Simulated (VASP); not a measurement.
RbBH4:

```xyz
6
Lattice="2.5671 -2.6839 0.0000 2.5671 2.6839 0.0000 0.0000 0.0000 3.9098" Properties=species:S:1:pos:R:3 pbc="T T T"
Rb    0.0000    0.0000    0.0000
B     2.5671    0.0000    1.9549
H     3.1884   -0.6441    2.6313
H     1.9459    0.6441    2.6313
H     1.9459   -0.6441    1.2785
H     3.1884    0.6441    1.2785
```

```yaml
Program: VASP 6.6.1
Task: relaxation of volume and atoms at fixed shape
Functional: PBEsol
Potentials_or_basis: VASP PAW PBE potentials, release 64 (Rb_sv, B, H)
Cutoff: 500 eV
k_mesh: 5 × 5 × 5
Occupations: gaussian, width 0.01 eV
Spin: no spin polarisation
```

At the start: pressure 20.5 GPa; volume 8.98 Å³/atom.

Problem. Where does the relaxation end?

Solution. Over 11 steps the energy falls by 171.0 meV/atom and the volume is 12.74 Å³/atom (+41.9 %); space group C222 (No. 21, to 0.1 Å) before and after.

Step by step:
```csv
step,energy change (eV),largest force (eV/Å),pressure (GPa),volume (Å³)
1,0.0000,2.1279,20.52,53.88
2,-0.5879,1.5020,0.66,63.35
3,-0.6693,0.7916,4.81,60.55
4,-0.8299,0.5905,3.03,64.04
5,-1.0235,0.0706,0.13,75.31
6,-1.0240,0.0660,0.04,75.88
7,-1.0240,0.0670,0.00,76.21
8,-1.0251,0.0428,0.05,76.27
9,-1.0257,0.0349,0.11,76.35
10,-1.0256,0.0451,-0.16,76.58
11,-1.0258,0.0040,-0.01,76.45
```

Final structure:
```
Rb B H
1.0
     2.88475   -3.01600    0.00000
     2.88475    3.01600    0.00000
     0.00000    0.00000    4.39350
Rb B H
1 1 4
Direct
  0.00000 0.00000 0.00000
  0.50000 0.50000 0.50000
  0.74206 0.50399 0.65942
  0.25794 0.49601 0.65942
  0.49601 0.25794 0.34058
  0.50399 0.74206 0.34058
```

Caveat: the volume moved by over 15 % at a fixed basis, so the end points are rough; the PAW data sets were made with another functional, which shifts forces and pressure a little.

Cost: the PBEsol cell relaxation behind this (6 atoms in its input) took 3.5 min of wall time on one MPI rank of AMD EPYC 7R43 (Zen 3). Launch command: `mpirun -np 1 vasp_std > vasp.out`. The host was shared with other jobs, which can slow a run.
